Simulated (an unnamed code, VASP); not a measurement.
# One calculation of HfO2, two programs

INCAR

```
PREC     = Accurate       # precision mode
ENCUT    = 520            # plane-wave cutoff, eV
EDIFF    = 1E-7           # SCF threshold, eV
ISMEAR   = -1             # smearing method
SIGMA    = 0.1            # smearing width, eV
LREAL    = F              # projectors in reciprocal space
LASPH    = T              # aspherical terms in the spheres
NELM     = 150            # most SCF steps
ALGO     = Normal         # electronic algorithm
ISIF     = 2              # what is computed and relaxed
LWAVE    = F              # write WAVECAR
LCHARG   = F              # write CHGCAR
ISPIN    = 2              # spin polarisation
MAGMOM   = 0 0 0          # initial moments
LORBIT   = 11             # projections on sites
LMAXMIX  = 4              # l up to which the mixer works
LDAU     = T              # DFT+U
LDAUTYPE = 2            
LDAUL    = 2 -1           # shell
LDAUU    = 3.5 0          # U, eV
LDAUJ    = 0 0          
LDAUPRINT= 1            
GGA      = PE             # functional
IVDW     = 13             # dispersion correction
IBRION   = 2              # ionic algorithm
NSW      = 80             # ionic steps
EDIFFG   = -0.01          # ionic threshold
KPAR     = 4
```

KPOINTS

```
regular mesh
0
Gamma
  7 7 7
```

Contents of POSCAR:

```
HfO2
1.0
    0.0449250000      2.5608900000      2.5949780000
    2.5960040000      0.0499640000      2.5899380000
    2.5953180000      2.5551650000      0.0506490000
Hf O
1 2
Direct
    0.0000000000      0.0000000000      0.0000000000
    0.7500000000      0.7500000000      0.7500000000
    0.2500000000      0.2500000000      0.2500000000
```

input.yaml

```yaml
crystal:
  lattice:
    - [0.044925, 2.56089, 2.594978]
    - [2.596004, 0.049964, 2.589938]
    - [2.595318, 2.555165, 0.050649]
  atoms:
    - { symbol: Hf, position: [0.0, 0.0, 0.0], spin: 0.5 }
    - { symbol: O, position: [0.75, 0.75, 0.75] }
    - { symbol: O, position: [0.25, 0.25, 0.25] }
kpoints:
  mp_grid: { grid: [7, 7, 7] }
scf:
  occupations: { method: fermi_dirac, width: 0.1 }
hamiltonian:
  xc: pbe
  dispersion: d4
  pseudopotentials: { kind: all_electron, lapw: { basis_error: 0.001 } }
  hubbard:
    occupation_matrices:
      s0_up:
        matrix:
          - [0.739913, -0.129148, 0.213327, 0.330592, -0.036915]
          - [-0.129148, 0.662588, -0.122956, 0.271609, 0.313682]
          - [0.213327, -0.122956, 0.562549, -0.203838, 0.352577]
          - [0.330592, 0.271609, -0.203838, 0.489317, -0.07532]
          - [-0.036915, 0.313682, 0.352577, -0.07532, 0.525633]
      s0_down:
        matrix:
          - [0.02, 0.0, 0.0, 0.0, 0.0]
          - [0.0, 0.02, 0.0, 0.0, 0.0]
          - [0.0, 0.0, 0.02, 0.0, 0.0]
          - [0.0, 0.0, 0.0, 0.02, 0.0]
          - [0.0, 0.0, 0.0, 0.0, 0.02]
    sites:
      - { site: 0, l: d, u_eff: 3.5, starting_ns: [{ spin: up, occupation_matrix: s0_up }, { spin: down, occupation_matrix: s0_down }] }
    double_counting: fll
    projectors: ortho-atomic
magnetization:
  spin_polarized: true
output:
  forces: true
  stress: true
  hubbard: {}
relax:
  f_tol: 0.01
  max_steps: 60
```

Change from the starting cell: cell strained at random at fixed volume.

Alike in both runs: task relaxation of the atoms; functional PBE; dispersion D4; k mesh 7 × 7 × 7; occupations fermi-dirac, width 0.1 eV; collinear spin; Hubbard terms Hf d U = 3.5 eV.

|  | VASP | unnamed code |
| --- | --- | --- |
| version | VASP 6.6.1 | unnamed code |
| potentials or method | VASP PAW PBE potentials, release 64 (Hf_pv, O), cutoff 520 eV | all-electron LAPW, scalar-relativistic |

The unnamed code gave:

```
gap on the k mesh at the Fermi level, each at its own relaxed structure (eV) : 4.40
```

Q: Which values does VASP return?

A: gap on the k mesh at the Fermi level, each at its own relaxed structure (eV): 4.25.

The programs project onto different local orbitals, so the same U acts differently, and such runs can settle in different states. The unnamed code ran all-electron here, and VASP with PAW potentials.

Spin-orbit coupling is off throughout. Noted on the unnamed code's run: the typed start of the occupations wasn't kept; U is the effective U less J, on atomic orbitals that reach past the spheres.

How long it took:

- unnamed code: 8.2 min of wall time on 2 threads of an Arm Neoverse V1, started by `dft run input.yaml --threads 2 --pin off --max-ram 5120MiB --backend cpu --events-out ev --progress --plain --runs-dir out`.

Each run was timed once on a host shared with other jobs, which can slow it. The unnamed code's time covers its whole relaxation, of 4 steps. The unnamed code was a development build. These times show the scale of the cost.
